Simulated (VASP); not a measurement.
# CoSi (P2_13) in VASP: single point with PBE

Aim: the single point of CoSi with PBE.

Everything below comes from runs of VASP 6.6.1. Logs are shortened: lines on timing, memory, paths and dates and some standing lists are left out, and cuts for length are marked.

## Step 1: The cell of the first run

The structure is cubic, space group P2_13 (No. 198). Conventional cell: a = 4.438 Å, b = 4.438 Å, c = 4.438 Å, α = 90.00°, β = 90.00°, γ = 90.00°. Within 3.0 Å of Co (site symmetry 3) lie 7 Si at 2.28 to 2.47 Å and 6 Co at 2.72 Å. Si (site symmetry 3) has 7 Co at 2.28 to 2.47 Å and 6 Si at 2.75 Å within 3.0 Å.

## Step 2: Single point, PBE

The input, INCAR:

```
PREC = Accurate
ENCUT = 600
EDIFF = 1E-6
ISMEAR = 0
SIGMA = 0.05
LREAL = F
LASPH = T
NELM = 120
ALGO = Normal
ISIF = 2
LWAVE = F
LCHARG = F
GGA = PE
NBANDS = 36
GGA_COMPAT = F
```

The input, KPOINTS:

```
regular mesh
0
Gamma
  6 6 6
```

The input, POSCAR:

```
CoSi
1.0
    4.4380000000      0.0000000000      0.0000000000
    0.0000000000      4.4380000000      0.0000000000
    0.0000000000      0.0000000000      4.4380000000
Co Si
4 4
Direct
    0.1400000000      0.1400000000      0.1400000000
    0.3600000000      0.8600000000      0.6400000000
    0.6400000000      0.3600000000      0.8600000000
    0.8600000000      0.6400000000      0.3600000000
    0.8430000000      0.8430000000      0.8430000000
    0.6570000000      0.1570000000      0.3430000000
    0.3430000000      0.6570000000      0.1570000000
    0.1570000000      0.3430000000      0.6570000000
```

Potentials or basis: VASP PAW PBE potentials, release 64 (Co, Si).

Command:

```
> cat potpaw_PBE.64/Co/POTCAR potpaw_PBE.64/Si/POTCAR > POTCAR
> mpirun -np 1 vasp_std > vasp.out
```

OUTCAR:

```text
PREC = Accurate
   ENCUT = 600
   EDIFF = 1E-6
   ISMEAR = 0
   LREAL = F
   LASPH = T
   NELM = 120
   ISIF = 2
   GGA = PE

 ion  position               nearest neighbor table
   1  0.140  0.140  0.140-   5 2.28   6 2.33   7 2.33   8 2.33   7 2.47   8 2.47   6 2.47   2 2.72
                             4 2.72   2 2.72   4 2.72   3 2.72   3 2.72
   2  0.360  0.860  0.640-   6 2.28   5 2.33   7 2.33   8 2.33   7 2.47   8 2.47   5 2.47   1 2.72
                             3 2.72   1 2.72   3 2.72   4 2.72   4 2.72
   3  0.640  0.360  0.860-   7 2.28   6 2.33   5 2.33   8 2.33   8 2.47   6 2.47   5 2.47   4 2.72
                             2 2.72   2 2.72   4 2.72   1 2.72   1 2.72
   4  0.860  0.640  0.360-   8 2.28   6 2.33   7 2.33   5 2.33   6 2.47   5 2.47   7 2.47   3 2.72
                             1 2.72   1 2.72   3 2.72   2 2.72   2 2.72
   5  0.843  0.843  0.843-   1 2.28   2 2.33   3 2.33   4 2.33   3 2.47   4 2.47   2 2.47   6 2.75
                             7 2.75   8 2.75   6 2.75   8 2.75   7 2.75
   6  0.657  0.157  0.343-   2 2.28   1 2.33   3 2.33   4 2.33   3 2.47   4 2.47   1 2.47   8 2.75
                             5 2.75   5 2.75   7 2.75   7 2.75   8 2.75
   7  0.343  0.657  0.157-   3 2.28   2 2.33   1 2.33   4 2.33   4 2.47   2 2.47   1 2.47   8 2.75
                             5 2.75   8 2.75   6 2.75   6 2.75   5 2.75
   8  0.157  0.343  0.657-   4 2.28   2 2.33   3 2.33   1 2.33   2 2.47   1 2.47   3 2.47   7 2.75
                             5 2.75   7 2.75   5 2.75   6 2.75   6 2.75

  LATTYP: Found a simple cubic cell.
 ALAT       =     4.4380000000

  Lattice vectors:

 A1 = (   4.4380000000,   0.0000000000,   0.0000000000)
 A2 = (   0.0000000000,   4.4380000000,   0.0000000000)
 A3 = (   0.0000000000,   0.0000000000,   4.4380000000)

Analysis of symmetry for initial positions (statically):
=====================================================================
 Subroutine PRICEL returns:
 Original cell was already a primitive cell.

 Routine SETGRP: Setting up the symmetry group for a
 simple cubic supercell.

 Subroutine GETGRP returns: Found 12 space group operations
 (whereof  3 operations were pure point group operations)
 out of a pool of 48 trial point group operations.

The static configuration has the point symmetry C_3 .
 The point group associated with its full space group is T   .

Analysis of symmetry for dynamics (positions and initial velocities):
=====================================================================
 Subroutine PRICEL returns:
 Original cell was already a primitive cell.

 Routine SETGRP: Setting up the symmetry group for a
 simple cubic supercell.

 Subroutine GETGRP returns: Found 12 space group operations
[... 125 lines left out ...]
   PSTRESS=    0.0 pullay stress
   NELECT =      52.0000    total number of electrons
   NUPDOWN=      -1.0000    fix difference up-down
   EMIN   =  10.00;   EMAX   =-10.00  energy-range for DOS
   EFERMI =   0.00;   METHOD = LEGACY
   ISMEAR =     0;   SIGMA  =   0.05  broadening in eV -4-tet -1-fermi 0-gaus
   EFERMI_NEDOS =   21; number of points for ismear=-14 and -15
   IALGO  =     38    algorithm
   IMIX   =      4    mixing-type and parameters
     AMIX     =   0.40;   BMIX     =  1.00
     AMIX_MAG =   1.60;   BMIX_MAG =  1.00
  volume/ion in A,a.u.               =      10.93        73.73
  Fermi-wavevector in a.u.,A,eV,Ry     =   1.376856  2.601881 25.793021  1.895734
  Thomas-Fermi vector in A             =   2.502063
   LORBIT       =      0    0 simple, 1 ext, 2 COOP (PROOUT), +10 PAW based schemes
   GGA     = PE    functional components
   LHFCALC =     F    Hartree Fock is set to
   AEXX    =    0.0000 exact exchange contribution
   IVDW    =     0    specifies the selected vdW correction
   LEPSILON=     F    determine dielectric tensor
   LRPA    =     F    only Hartree local field effects (RPA)
 non-spin polarized calculation
 Gauss-broadening in eV      SIGMA  =   0.05
  energy-cutoff  :      600.00
  volume of cell :       87.41
 maximum number of plane-waves:      2968
   NGX = 17   NGY = 17   NGZ = 17

 number of electron      51.9999992 magnetization

 Free energy of the ion-electron system (eV)
  ---------------------------------------------------
  ext. energy  EPLUGINS =         0.00000000
  ---------------------------------------------------
  free energy    TOTEN  =       -54.72585702 eV

  energy without entropy =      -54.72407872  energy(sigma->0) =      -54.72496787

 E-fermi :  12.0573     XC(G=0): -12.8396

 val. band max:       12.0398916336   @ k =   0.0000   0.0000   0.0000
 cond. band min:      12.1335139325   @ k =   0.5000   0.5000   0.3333
 fundamental gap:      0.0936222989
 Fermi energy:        12.0572817518

 k-point     1 :       0.0000    0.0000    0.0000
  band No.  band energies     occupation
      1      -1.5953      2.00000
      2       3.8865      2.00000
      3       3.8865      2.00000
      4       3.8865      2.00000
      5       6.5956      2.00000
      6       6.5956      2.00000
[... 925 lines left out ...]
     35      17.7506      0.00000
     36      17.7506      0.00000

------------------------ aborting loop because EDIFF is reached ----------------------------------------

  FORCE on cell =-STRESS in cart. coord.  units (eV):
  Direction    XX          YY          ZZ          XY          YZ          ZX
  --------------------------------------------------------------------------------------
  -------------------------------------------------------------------------------------
  Total       -0.2261220     -0.2261220     -0.2261220      0.0000000      0.0000000      0.0000000
  in kB       -4.1446842     -4.1446842     -4.1446842      0.0000000      0.0000000      0.0000000
  external PRESSURE =      -4.1446842 kB  Pullay stress =       0.0000000 kB

 VOLUME and BASIS-vectors are now :
 -----------------------------------------------------------------------------
  energy-cutoff  :      600.00
  volume of cell :       87.41
      direct lattice vectors                 reciprocal lattice vectors
     4.438000000  0.000000000  0.000000000     0.225326724  0.000000000  0.000000000
     0.000000000  4.438000000  0.000000000     0.000000000  0.225326724  0.000000000
     0.000000000  0.000000000  4.438000000     0.000000000  0.000000000  0.225326724

 POSITION                                       TOTAL-FORCE (eV/Angst)
 -----------------------------------------------------------------------------------
      0.62132      0.62132      0.62132         0.156688      0.156688      0.156688
      1.59768      3.81668      2.84032        -0.156688     -0.156688      0.156688
      2.84032      1.59768      3.81668         0.156688     -0.156688     -0.156688
      3.81668      2.84032      1.59768        -0.156688      0.156688     -0.156688
      3.74123      3.74123      3.74123        -0.019195     -0.019195     -0.019195
      2.91577      0.69677      1.52223         0.019195      0.019195     -0.019195
      1.52223      2.91577      0.69677        -0.019195      0.019195      0.019195
      0.69677      1.52223      2.91577         0.019195     -0.019195      0.019195
 -----------------------------------------------------------------------------------
    total drift:                               -0.000000      0.000000      0.000000

  FREE ENERGIE OF THE ION-ELECTRON SYSTEM (eV)
  ---------------------------------------------------
  free  energy   TOTEN  =       -54.7258570176 eV

  energy  without entropy=      -54.7240787161  energy(sigma->0) =      -54.72496787
```

stdout:

```text
POSCAR found type information on POSCAR CoSi
 POSCAR found :  2 types and       8 ions
 scaLAPACK will be used
 LDA part: xc-table for (Slater+PW92), standard interpolation
 POSCAR, INCAR and KPOINTS ok, starting setup
 FFT: planning ... GRIDC
 FFT: planning ... GRID_SOFT
 FFT: planning ... GRID
 WAVECAR not read
 entering main loop
```

It took 1.9 min on 1 thread of Intel Xeon (Emerald Rapids), shared host; peak memory 0.24 GiB.

What came out:

```yaml
Free_energy: -54.7259 eV
Pressure: -0.4 GPa
Largest_force: 0.271 eV/Å
Band_gap_on_the_k_mesh: zero (bands 26 and 27 overlap by 0.20 eV)
```

Forces on the atoms (eV/Å):
```
Co   0.157  0.157  0.157
Co  -0.157 -0.157  0.157
Co   0.157 -0.157 -0.157
Co  -0.157  0.157 -0.157
Si  -0.019 -0.019 -0.019
Si   0.019  0.019 -0.019
Si  -0.019  0.019  0.019
Si   0.019 -0.019  0.019
```

Spin polarisation is off, so any magnetic state and its effect on volume and gap are missing.

The gap in the log of VASP goes by the Fermi energy; the results here count the filled bands.